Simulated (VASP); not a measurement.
# HfB2N4 (Amm2) in VASP: notebook

HfB2N4 is run at these levels: PBE; tasks: single point.

Everything below comes from runs of VASP 6.6.1. Logs are shortened: lines on timing, memory, paths and dates and some standing lists are left out, and cuts for length are marked.

**1. The cell of the first run**

It takes space group Amm2 (No. 38, orthorhombic). Conventional cell: a = 2.946 Å, b = 8.692 Å, c = 4.569 Å, α = 90.00°, β = 90.00°, γ = 90.00°. Within 2.8 Å of Hf (site symmetry mm2) lie 8 N at 2.14 to 2.68 Å. Within 2.0 Å of B (site symmetry m) lie 4 N at 1.51 to 1.73 Å. N (site symmetry m) has 1 N at 1.53 Å and 2 B at 1.73 Å within 2.0 Å. Within 2.0 Å of N (site symmetry m) lie 2 B at 1.51 to 1.54 Å.

The cell was generated, and may not be a known phase.

**2. Single point, PBE**

INCAR

```
PREC     = Accurate       # precision mode
ENCUT    = 600            # plane-wave cutoff, eV
EDIFF    = 1E-6           # SCF threshold, eV
ISMEAR   = 0              # smearing method
SIGMA    = 0.1            # smearing width, eV
LREAL    = F              # projectors in reciprocal space
LASPH    = T              # aspherical terms in the spheres
NELM     = 120            # most SCF steps
ALGO     = Normal         # electronic algorithm
ISIF     = 2              # what is computed and relaxed
LWAVE    = F              # write WAVECAR
LCHARG   = F              # write CHGCAR
GGA      = PE             # functional
NBANDS   = 27             # bands
GGA_COMPAT= F
```

KPOINTS

```
regular mesh
0
Gamma
  6 4 4
```

POSCAR

```
HfB2N4
1.0
    2.9457629084      0.0000000000      0.0000000000
    0.0000000000      4.3458350380      2.2845894566
    0.0000000000     -4.3458350380      2.2845894566
Hf B N
1 2 4
Direct
    0.0000000000      0.3302086965      0.3302086965
    0.5000000000      0.6964916716      0.0511736548
    0.5000000000      0.0511736548      0.6964916716
    0.0000000000      0.6793260206      0.8557486534
    0.0000000000      0.8557486534      0.6793260206
    0.5000000000      0.0378761578      0.3814389885
    0.5000000000      0.3814389885      0.0378761578
```

Potentials or basis: VASP PAW PBE potentials, release 64 (Hf_pv, B, N).

Started as:

```
$ cat potpaw_PBE.64/Hf_pv/POTCAR potpaw_PBE.64/B/POTCAR potpaw_PBE.64/N/POTCAR > POTCAR
$ mpirun -np 1 vasp_std > vasp.out
```

OUTCAR:

```text
PREC = Accurate
   ENCUT = 600
   EDIFF = 1E-6
   ISMEAR = 0
   LREAL = F
   LASPH = T
   NELM = 120
   ISIF = 2
   GGA = PE

 ion  position               nearest neighbor table
   1  0.000  0.330  0.330-   5 2.14   4 2.14   6 2.17   7 2.17   6 2.17   7 2.17   5 2.68   4 2.68
                             2 2.98   3 2.98   3 2.98   2 2.98
   2  0.500  0.696  0.051-   7 1.51   6 1.54   4 1.73   4 1.73   1 2.98   1 2.98
   3  0.500  0.051  0.696-   6 1.51   7 1.54   5 1.73   5 1.73   1 2.98   1 2.98
   4  0.000  0.679  0.856-   5 1.53   2 1.73   2 1.73   1 2.14   1 2.68
   5  0.000  0.856  0.679-   4 1.53   3 1.73   3 1.73   1 2.14   1 2.68
   6  0.500  0.038  0.381-   3 1.51   2 1.54   1 2.17   1 2.17
   7  0.500  0.381  0.038-   2 1.51   3 1.54   1 2.17   1 2.17

  LATTYP: Found a base centered orthorhombic cell.
 ALAT       =     4.5691789132
 B/A-ratio  =     1.9022389451
 C/A-ratio  =     0.6447029027

  Lattice vectors:

 A1 = (   0.0000000000,   4.3458350380,   2.2845894566)
 A2 = (   0.0000000000,  -4.3458350380,   2.2845894566)
 A3 = (   2.9457629084,   0.0000000000,   0.0000000000)

Analysis of symmetry for initial positions (statically):
=====================================================================
 Subroutine PRICEL returns:
 Original cell was already a primitive cell.

 Routine SETGRP: Setting up the symmetry group for a
 base centered orthorhombic supercell.

 Subroutine GETGRP returns: Found  4 space group operations
 (whereof  4 operations were pure point group operations)
 out of a pool of  8 trial point group operations.

The static configuration has the point symmetry C_2v.

Analysis of symmetry for dynamics (positions and initial velocities):
=====================================================================
 Subroutine PRICEL returns:
 Original cell was already a primitive cell.

 Routine SETGRP: Setting up the symmetry group for a
 base centered orthorhombic supercell.

 Subroutine GETGRP returns: Found  4 space group operations
 (whereof  4 operations were pure point group operations)
 out of a pool of  8 trial point group operations.

The dynamic configuration has the point symmetry C_2v.

 Subroutine INISYM returns: Found  4 space group operations
 (whereof  4 operations are pure point group operations),
 and found     1 'primitive' translations

----------------------------------------------------------------------------------------

                                     Primitive cell
[... 100 lines left out ...]
   NELM   =    120;   NELMIN=  2; NELMDL= -5     # of ELM steps
   EDIFF  = 0.1E-05   stopping-criterion for ELM
   LREAL  =      F    real-space projection
   EDIFFG = 0.1E-04   stopping-criterion for IOM
   NSW    =      0    number of steps for IOM
   IBRION =     -1    ionic relax: 0-MD 1-quasi-New 2-CG
   NFREE  =      0    steps in history (QN), initial steepest desc. (CG)
   ISIF   =      2    stress and relaxation
   ISYM   =      2    0-nonsym 1-usesym 2-fastsym
   POTIM  = 0.5000    time-step for ionic-motion
   TEBEG  =    0.0;   TEEND  =   0.0 temperature during run
   PSTRESS=    0.0 pullay stress
   NELECT =      36.0000    total number of electrons
   NUPDOWN=      -1.0000    fix difference up-down
   EMIN   =  10.00;   EMAX   =-10.00  energy-range for DOS
   EFERMI =   0.00;   METHOD = LEGACY
   ISMEAR =     0;   SIGMA  =   0.10  broadening in eV -4-tet -1-fermi 0-gaus
   EFERMI_NEDOS =   21; number of points for ismear=-14 and -15
   IALGO  =     38    algorithm
   IMIX   =      4    mixing-type and parameters
     AMIX     =   0.40;   BMIX     =  1.00
     AMIX_MAG =   1.60;   BMIX_MAG =  1.00
  volume/ion in A,a.u.               =       8.36        56.39
  Fermi-wavevector in a.u.,A,eV,Ry     =   1.392534  2.631508 26.383766  1.939152
  Thomas-Fermi vector in A             =   2.516268
   LORBIT       =      0    0 simple, 1 ext, 2 COOP (PROOUT), +10 PAW based schemes
   GGA     = PE    functional components
   LHFCALC =     F    Hartree Fock is set to
   AEXX    =    0.0000 exact exchange contribution
   IVDW    =     0    specifies the selected vdW correction
   LEPSILON=     F    determine dielectric tensor
   LRPA    =     F    only Hartree local field effects (RPA)
 non-spin polarized calculation
 Gauss-broadening in eV      SIGMA  =   0.10
  energy-cutoff  :      600.00
  volume of cell :       58.49
 maximum number of plane-waves:      1964
 NGX is ok and might be reduce to    24

 number of electron      35.9999998 magnetization

 Free energy of the ion-electron system (eV)
  ---------------------------------------------------
  ext. energy  EPLUGINS =         0.00000000
  ---------------------------------------------------
  free energy    TOTEN  =       -62.04307706 eV

  energy without entropy =      -62.04307706  energy(sigma->0) =      -62.04307706

 E-fermi :   6.6744     XC(G=0): -12.1436

 val. band max:        6.1995181888   @ k =   0.0000   0.5000   0.5000
 cond. band min:       7.3670229309   @ k =   0.0000   0.0000   0.0000
 fundamental gap:      1.1675047421
 Fermi energy:         6.6743634375

 k-point     1 :       0.0000    0.0000    0.0000
  band No.  band energies     occupation
      1     -24.1733      2.00000
      2     -23.7917      2.00000
      3     -23.6985      2.00000
      4     -13.0510      2.00000
      5      -9.6241      2.00000
      6      -8.1185      2.00000
[... 709 lines left out ...]
     26      15.5382      0.00000
     27      16.3436      0.00000

 [... further k-points ...]
[... 5 lines left out ...]
  --------------------------------------------------------------------------------------
  -------------------------------------------------------------------------------------
  Total       -0.4330146     -0.4711903     -0.5398951      0.0000000      0.0000000      0.0000000
  in kB      -11.8605258    -12.9061801    -14.7880454      0.0000000      0.0000000      0.0000000
  external PRESSURE =     -13.1849171 kB  Pullay stress =       0.0000000 kB

 VOLUME and BASIS-vectors are now :
 -----------------------------------------------------------------------------
  energy-cutoff  :      600.00
  volume of cell :       58.49
      direct lattice vectors                 reciprocal lattice vectors
     2.945762908  0.000000000  0.000000000     0.339470633  0.000000000  0.000000000
     0.000000000  4.345835038  2.284589457     0.000000000  0.115052687  0.218857703
     0.000000000 -4.345835038  2.284589457     0.000000000 -0.115052687  0.218857703

 POSITION                                       TOTAL-FORCE (eV/Angst)
 -----------------------------------------------------------------------------------
      0.00000      0.00000      1.50878         0.000000     -0.000000     -0.004463
      1.47288      2.80445      1.70811         0.000000      0.016388     -0.009964
      1.47288     -2.80445      1.70811         0.000000     -0.016388     -0.009964
      0.00000     -0.76670      3.50702         0.000000     -0.012055     -0.041945
      0.00000      0.76670      3.50702         0.000000      0.012055     -0.041945
      1.47288     -1.49307      0.95796         0.000000      0.109814      0.054140
      1.47288      1.49307      0.95796         0.000000     -0.109814      0.054140
 -----------------------------------------------------------------------------------
    total drift:                                0.000000     -0.000000     -0.000116

  FREE ENERGIE OF THE ION-ELECTRON SYSTEM (eV)
  ---------------------------------------------------
  free  energy   TOTEN  =       -62.0430770580 eV

  energy  without entropy=      -62.0430770580  energy(sigma->0) =      -62.04307706
```

OSZICAR:

```text
N       E                     dE             d eps       ncg     rms          rms(c)
DAV:   1     0.170373328740E+03    0.17037E+03   -0.21317E+04  1512   0.147E+03
DAV:   2    -0.576759413152E+02   -0.22805E+03   -0.21902E+03  1839   0.354E+02
DAV:   3    -0.688409633510E+02   -0.11165E+02   -0.11090E+02  2088   0.744E+01
DAV:   4    -0.689447224735E+02   -0.10376E+00   -0.10360E+00  1888   0.734E+00
DAV:   5    -0.689460530460E+02   -0.13306E-02   -0.13301E-02  2001   0.766E-01    0.581E+01
DAV:   6    -0.620927888022E+02    0.68533E+01   -0.23125E+01  1905   0.276E+01    0.470E+01
DAV:   7    -0.620682318550E+02    0.24557E-01   -0.14813E+00  1949   0.796E+00    0.273E+01
DAV:   8    -0.620629169536E+02    0.53149E-02   -0.31070E-01  1849   0.331E+00    0.684E+00
DAV:   9    -0.620429523601E+02    0.19965E-01   -0.97825E-02  1756   0.179E+00    0.103E+00
DAV:  10    -0.620429917236E+02   -0.39363E-04   -0.49251E-03  1957   0.470E-01    0.399E-01
DAV:  11    -0.620430345527E+02   -0.42829E-04   -0.33239E-04  1884   0.117E-01    0.141E-01
DAV:  12    -0.620430688310E+02   -0.34278E-04   -0.64520E-05  1783   0.498E-02    0.391E-02
DAV:  13    -0.620430767179E+02   -0.78869E-05   -0.75521E-06  1865   0.189E-02    0.165E-02
DAV:  14    -0.620430770580E+02   -0.34012E-06   -0.60002E-07  1107   0.602E-03
   1 F= -.62043077E+02 E0= -.62043077E+02  d E =-.992603E-13
```

stdout:

```text
POSCAR found type information on POSCAR HfB N
 POSCAR found :  3 types and       7 ions
 scaLAPACK will be used
 LDA part: xc-table for (Slater+PW92), standard interpolation
 POSCAR, INCAR and KPOINTS ok, starting setup
 FFT: planning ... GRIDC
 FFT: planning ... GRID_SOFT
 FFT: planning ... GRID
 WAVECAR not read
 entering main loop
```

It took 46 s on 1 thread of Intel Xeon (Emerald Rapids), shared host; peak memory 0.22 GiB.

What came out:

| Item | Value |
| --- | --- |
| Free energy | -62.0431 eV |
| Pressure | -1.3 GPa |
| Largest force | 0.122 eV/Å |
| Band gap on the k mesh | 1.17 eV (least direct gap 1.46 eV) |

Forces in eV/Å, atoms in the order of the input:
```
Hf   0.000  0.000 -0.004
B    0.000  0.016 -0.010
B    0.000 -0.016 -0.010
N    0.000 -0.012 -0.042
N    0.000  0.012 -0.042
N    0.000  0.110  0.054
N    0.000 -0.110  0.054
```

Stress tensor (GPa, compression positive):
```
-1.19  0.00  0.00
 0.00 -1.29  0.00
 0.00  0.00 -1.48
```

Levels at points of the mesh, in eV from the valence-band top:
```csv
k point,band 16,band 17,band 18,band 19,band 20,band 21
"(0.00, 0.00, 0.00)",-1.65,-1.04,-0.87,1.17,4.58,5.09
"(0.50, 0.00, 0.00)",-2.23,-1.91,-0.95,2.18,5.10,5.60
"(0.00, 0.50, 0.00)",-1.76,-1.34,-0.04,1.42,3.17,5.02
"(0.50, 0.50, 0.00)",-2.62,-2.61,-0.62,2.21,4.92,5.92
"(0.00, 0.50, 0.50)",-0.52,-0.48,0.00,1.91,3.30,4.60
"(0.50, 0.50, 0.50)",-3.13,-3.10,-0.90,1.78,4.45,5.43
```

Caveat: spin-orbit coupling is left out, which moves the levels of the heavy elements.

**3. Single point, PBE**

This run uses another cell than the first one, of 8.88 Å³/atom.

INCAR

```
PREC = Accurate
ENCUT = 600
EDIFF = 1E-6
ISMEAR = 0
SIGMA = 0.2
LREAL = F
LASPH = T
NELM = 120
ALGO = Normal
ISIF = 2
LWAVE = F
LCHARG = F
GGA = PE
NBANDS = 27
GGA_COMPAT = F
```

KPOINTS

```
regular mesh
0
Gamma
  5 5 5
```

POSCAR

```
HfB2N4
1.0
    3.5253451709      0.0000000000      0.0000000000
    0.0000000000      1.3544392034      6.5056211771
    0.0000000000     -1.3544392034      6.5056211771
Hf B N
1 2 4
Direct
    0.5000000000      0.6657954165      0.6657954165
    0.5000000000      0.8853895067      0.8853895067
    0.0000000000      0.0776370741      0.0776370741
    0.5000000000      0.4589265167      0.4589265167
    0.0000000000      0.5298454802      0.5298454802
    0.5000000000      0.2930667460      0.2930667460
    0.0000000000      0.8077231998      0.8077231998
```

Potentials or basis: VASP PAW PBE potentials, release 64 (Hf_pv, B, N).

Started as:

```
$ cat potpaw_PBE.64/Hf_pv/POTCAR potpaw_PBE.64/B/POTCAR potpaw_PBE.64/N/POTCAR > POTCAR
$ mpirun -np 1 vasp_std > vasp.out
```

Run time: 2.1 min. Hardware: 1 thread of Intel Xeon 8481C, shared host; peak memory 0.3 GiB.

Results (log left out):

- Free energy: -50.7008 eV
- Pressure: -1.2 GPa
- Largest force: 0.119 eV/Å
- Band gap on the k mesh: zero (bands 18 and 19 overlap by 1.59 eV)

Forces in eV/Å, atoms in the order of the input:
```
Hf   0.000  0.000  0.119
B    0.000  0.000  0.006
B    0.000  0.000 -0.037
N    0.000  0.000 -0.001
N    0.000  0.000  0.101
N    0.000  0.000 -0.108
N    0.000  0.000 -0.081
```

Stress tensor (GPa, compression positive):
```
-0.52  0.00  0.00
 0.00 -1.58  0.00
 0.00  0.00 -1.49
```

Levels at points of the mesh, in eV from the Fermi level:
| k point | band 14 | band 15 | band 16 | band 17 | band 18 | band 19 | band 20 | band 21 | band 22 | band 23 |
| --- | --- | --- | --- | --- | --- | --- | --- | --- | --- | --- |
| (0.00, 0.00, 0.00) | -2.96 | -2.13 | -1.87 | -0.91 | -0.40 | 1.41 | 1.47 | 2.00 | 3.53 | 3.68 |

Caveat: the k points lie up to 0.47 Å⁻¹ apart, too coarse for converged energies and pressures of a metal; spin-orbit coupling is left out, which moves the levels of the heavy elements.

(Continued in part 2 of 2.)

The gap in the log of VASP goes by the Fermi energy; the results here count the filled bands.